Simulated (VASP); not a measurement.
**SiO2: single point with PBE**

Crystal: SiO2.

```
Si O
1.0
     9.83200    0.00000    0.00000
    -4.91600    8.51476    0.00000
     0.00000    0.00000   10.81000
Si O
24 48
Direct
  0.23485 0.00000 0.33333
  0.00000 0.23485 0.16667
  0.26515 0.26515 0.00000
  0.23485 0.00000 0.83333
  0.00000 0.23485 0.66667
  0.26515 0.26515 0.50000
  0.23485 0.50000 0.33333
  0.00000 0.73485 0.16667
  0.26515 0.76515 0.00000
  0.23485 0.50000 0.83333
  0.00000 0.73485 0.66667
  0.26515 0.76515 0.50000
  0.73485 0.00000 0.33333
  0.50000 0.23485 0.16667
  0.76515 0.26515 0.00000
  0.73485 0.00000 0.83333
  0.50000 0.23485 0.66667
  0.76515 0.26515 0.50000
  0.73485 0.50000 0.33333
  0.50000 0.73485 0.16667
  0.76515 0.76515 0.00000
  0.73485 0.50000 0.83333
  0.50000 0.73485 0.66667
  0.76515 0.76515 0.50000
  0.20675 0.13345 0.39290
  0.36655 0.07330 0.22623
  0.42670 0.29325 0.05957
  0.13345 0.20675 0.10710
  0.07330 0.36655 0.27377
  0.29325 0.42670 0.44043
  0.20675 0.13345 0.89290
  0.36655 0.07330 0.72623
  0.42670 0.29325 0.55957
  0.13345 0.20675 0.60710
  0.07330 0.36655 0.77377
  0.29325 0.42670 0.94043
  0.20675 0.63345 0.39290
  0.36655 0.57330 0.22623
  0.42670 0.79325 0.05957
  0.13345 0.70675 0.10710
  0.07330 0.86655 0.27377
  0.29325 0.92670 0.44043
  0.20675 0.63345 0.89290
  0.36655 0.57330 0.72623
  0.42670 0.79325 0.55957
  0.13345 0.70675 0.60710
  0.07330 0.86655 0.77377
  0.29325 0.92670 0.94043
  0.70675 0.13345 0.39290
  0.86655 0.07330 0.22623
  0.92670 0.29325 0.05957
  0.63345 0.20675 0.10710
  0.57330 0.36655 0.27377
  0.79325 0.42670 0.44043
  0.70675 0.13345 0.89290
  0.86655 0.07330 0.72623
  0.92670 0.29325 0.55957
  0.63345 0.20675 0.60710
  0.57330 0.36655 0.77377
  0.79325 0.42670 0.94043
  0.70675 0.63345 0.39290
  0.86655 0.57330 0.22623
  0.92670 0.79325 0.05957
  0.63345 0.70675 0.10710
  0.57330 0.86655 0.27377
  0.79325 0.92670 0.44043
  0.70675 0.63345 0.89290
  0.86655 0.57330 0.72623
  0.92670 0.79325 0.55957
  0.63345 0.70675 0.60710
  0.57330 0.86655 0.77377
  0.79325 0.92670 0.94043
```

```json
{"Program": "VASP 6.6.1", "Task": "single point", "Functional": "PBE", "Potentials or basis": "VASP PAW PBE potentials, release 64 (Si, O)", "Cutoff": "600 eV", "k mesh": "1 × 1 × 1", "Occupations": "fermi-dirac, width 0.1 eV", "Spin": "no spin polarisation"}
```

The pressure is 7.2 GPa and the largest force is 0.395 eV/Å. The band gap on the k mesh is 6.04 eV.

Forces on the atoms (eV/Å):
```
Si   0.147  0.000  0.000
Si  -0.073  0.127  0.000
Si  -0.073 -0.127  0.000
Si   0.147  0.000  0.000
Si  -0.073  0.127  0.000
Si  -0.073 -0.127  0.000
Si   0.147  0.000  0.000
Si  -0.073  0.127  0.000
Si  -0.073 -0.127  0.000
Si   0.147  0.000  0.000
Si  -0.073  0.127  0.000
Si  -0.073 -0.127  0.000
Si   0.147  0.000  0.000
Si  -0.073  0.127  0.000
Si  -0.073 -0.127  0.000
Si   0.147  0.000  0.000
Si  -0.073  0.127  0.000
Si  -0.073 -0.127  0.000
Si   0.147  0.000  0.000
Si  -0.073  0.127  0.000
Si  -0.073 -0.127  0.000
Si   0.147  0.000  0.000
Si  -0.073  0.127  0.000
Si  -0.073 -0.127  0.000
O   -0.373  0.095 -0.088
O    0.104 -0.370 -0.088
O    0.269  0.275 -0.088
O    0.269 -0.275  0.088
O   -0.373 -0.095  0.088
O    0.104  0.370  0.088
O   -0.373  0.095 -0.088
O    0.104 -0.370 -0.088
O    0.269  0.275 -0.088
O    0.269 -0.275  0.088
O   -0.373 -0.095  0.088
O    0.104  0.370  0.088
O   -0.373  0.095 -0.088
O    0.104 -0.370 -0.088
O    0.269  0.275 -0.088
O    0.269 -0.275  0.088
O   -0.373 -0.095  0.088
O    0.104  0.370  0.088
O   -0.373  0.095 -0.088
O    0.104 -0.370 -0.088
O    0.269  0.275 -0.088
O    0.269 -0.275  0.088
O   -0.373 -0.095  0.088
O    0.104  0.370  0.088
O   -0.373  0.095 -0.088
O    0.104 -0.370 -0.088
O    0.269  0.275 -0.088
O    0.269 -0.275  0.088
O   -0.373 -0.095  0.088
O    0.104  0.370  0.088
O   -0.373  0.095 -0.088
O    0.104 -0.370 -0.088
O    0.269  0.275 -0.088
O    0.269 -0.275  0.088
O   -0.373 -0.095  0.088
O    0.104  0.370  0.088
O   -0.373  0.095 -0.088
O    0.104 -0.370 -0.088
O    0.269  0.275 -0.088
O    0.269 -0.275  0.088
O   -0.373 -0.095  0.088
O    0.104  0.370  0.088
O   -0.373  0.095 -0.088
O    0.104 -0.370 -0.088
O    0.269  0.275 -0.088
O    0.269 -0.275  0.088
O   -0.373 -0.095  0.088
O    0.104  0.370  0.088
```

Stress tensor (GPa, compression positive):
```
7.25 0.00 0.00
0.00 7.25 0.00
0.00 0.00 6.96
```

Levels at points of the mesh, in eV from the valence-band top:
```
           k point  band 189  band 190  band 191  band 192  band 193  band 194  band 195  band 196
(0.00, 0.00, 0.00)     -0.05      0.00      0.00      0.00      6.04      7.99      7.99      8.30
```

It took 11 min on 1 thread of Oxide Virtual Turin-like Processor, with other jobs on the host, peak memory 0.98 GiB.

Caveat: the k points lie up to 0.74 Å⁻¹ apart. A k mesh can miss the band edges.
